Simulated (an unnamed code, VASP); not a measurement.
One calculation of Pb, two programs

The input INCAR:

```
PREC     = Accurate       # precision mode
ENCUT    = 500            # plane-wave cutoff, eV
EDIFF    = 1E-6           # SCF threshold, eV
ISMEAR   = 0              # smearing method
SIGMA    = 0.05           # smearing width, eV
LREAL    = False          # projectors in reciprocal space
LASPH    = True           # aspherical terms in the spheres
NELM     = 200            # most SCF steps
ALGO     = Normal         # electronic algorithm
ISIF     = 2              # what is computed and relaxed
LWAVE    = False          # write WAVECAR
LCHARG   = True           # write CHGCAR
MAGMOM   = 0 0 0          # initial moments
LORBIT   = 11             # projections on sites
LSORBIT  = True           # spin-orbit coupling
GGA_COMPAT= False        
LORBMOM  = True         
GGA      = PE             # functional
LVHAR    = True         
NBANDS   = 25             # bands
```

The input KPOINTS:

```
regular mesh
0
Gamma
  14 14 14
```

File POSCAR:

```
Pb
1.0
    0.0000000000      2.5212292213      2.5212292213
    2.5212292213      0.0000000000      2.5212292213
    2.5212292213      2.5212292213      0.0000000000
Pb
1
Direct
    0.0000000000      0.0000000000      0.0000000000
```

Input for the unnamed code:

```yaml
crystal:
  lattice:
    - [0.0, 2.5212292213, 2.5212292213]
    - [2.5212292213, 0.0, 2.5212292213]
    - [2.5212292213, 2.5212292213, 0.0]
  atoms:
    - { symbol: Pb, position: [0.0, 0.0, 0.0] }
basis:
  ecutwfc: 600
  ecutrho_ratio: 5
kpoints:
  mp_grid: { grid: [14, 14, 14] }
  band_path:
    path:
      - [[0.0, 0.0, 0.0], [0.5, 0.0, 0.5], [0.625, 0.25, 0.625]]
      - [[0.375, 0.375, 0.75], [0.0, 0.0, 0.0], [0.5, 0.5, 0.5], [0.5, 0.25, 0.75], [0.5, 0.0, 0.5]]
    npoints: 10
hamiltonian:
  xc: pbe
scf:
  occupations: { method: gaussian, width: 0.05 }
  n_extra_bands: 20
output:
  forces: true
  stress: true
  eigenvalues: true
  populations: true
  dos: { projected: true, de: 0.02, nscf_kmesh: { grid: [21, 21, 21] } }
  bader: false
magnetization:
  noncollinear: true
  spin_orbit: true
checkpoint:
  read: start.run
  write: ck
  compress: false
  write_wavefunctions: false
  write_every: 100000
```

Alike in both runs: task single point; functional PBE; k mesh 14 × 14 × 14; occupations gaussian, width 0.05 eV; non-collinear spin, spin-orbit coupling.

|  | VASP | unnamed code |
| --- | --- | --- |
| version | VASP 6.6.1 | unnamed code |
| potentials or method | VASP PAW PBE potentials, release 64 (Pb_d) | plane waves, PAW |
| plane-wave cutoff (eV) | 500 | 600 |
| valence electrons in the cell | 14 | 14 |

|  | VASP | unnamed code | unnamed code less VASP |
| --- | --- | --- | --- |
| pressure (GPa) | 0.0 | 0.0 | -0.03 |
